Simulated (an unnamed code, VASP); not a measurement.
CsPbBr3 in VASP and in the unnamed code

```
Cs Pb Br
1.0
     5.87966    0.00000    0.00000
     0.00000    5.87966    0.00000
     0.00000    0.00000    5.87966
Cs Pb Br
1 1 3
Direct
  0.00000 0.00000 0.00000
  0.50000 0.50000 0.50000
  0.50000 0.50000 0.00000
  0.50000 0.00000 0.50000
  0.00000 0.50000 0.50000
```

Alike in both runs: functional PBEsol; k mesh 4 × 4 × 4; occupations gaussian, width 0.02 eV; no spin polarisation.

The unnamed code relaxed the structure, and its values are those at the end. VASP's run is a single point on that final structure, the one shown.

|  | VASP | unnamed code |
| --- | --- | --- |
| version | VASP 6.6.1 | unnamed code |
| potentials or method | VASP PAW PBE potentials, release 64 (Cs_sv, Pb_d, Br) | scalar-relativistic, plane waves, PAW |
| plane-wave cutoff (eV) | 500 | 420 |
| valence electrons in the cell | 44 | 44 |

|  | VASP | unnamed code | unnamed code less VASP |
| --- | --- | --- | --- |
| gap on the k mesh at the Fermi level (eV) | 1.44 | 1.44 | -0.001 |
| least direct gap on the mesh (eV) | 1.44 | 1.44 | -0.001 |
| pressure (GPa) | 0.0 | 0.0 | 0.00 |

VASP's potentials were made for PBE, not for PBEsol. With one functional, cell and mesh, what is left measures potentials, basis and numerics.

Spin-orbit coupling is off throughout.

Run times:

|  | VASP | unnamed code |
| --- | --- | --- |
| wall time | not given | 2.5 s |
| run on | 1 core | 8 threads |
| processor | Intel Xeon 8259CL | Arm Neoverse V2 |
| launch command | `mpirun -np 1 vasp_std > vasp.out` | `dft run input.yaml --threads 8 --pin off --max-ram 16384MiB --backend cpu --events-out ev --progress --plain --runs-dir out` |

Each time is that of a single run on a host shared with other jobs, which can slow it. The unnamed code's time covers its whole relaxation, of 4 steps. The unnamed code was a development build. These times show the scale of the cost.
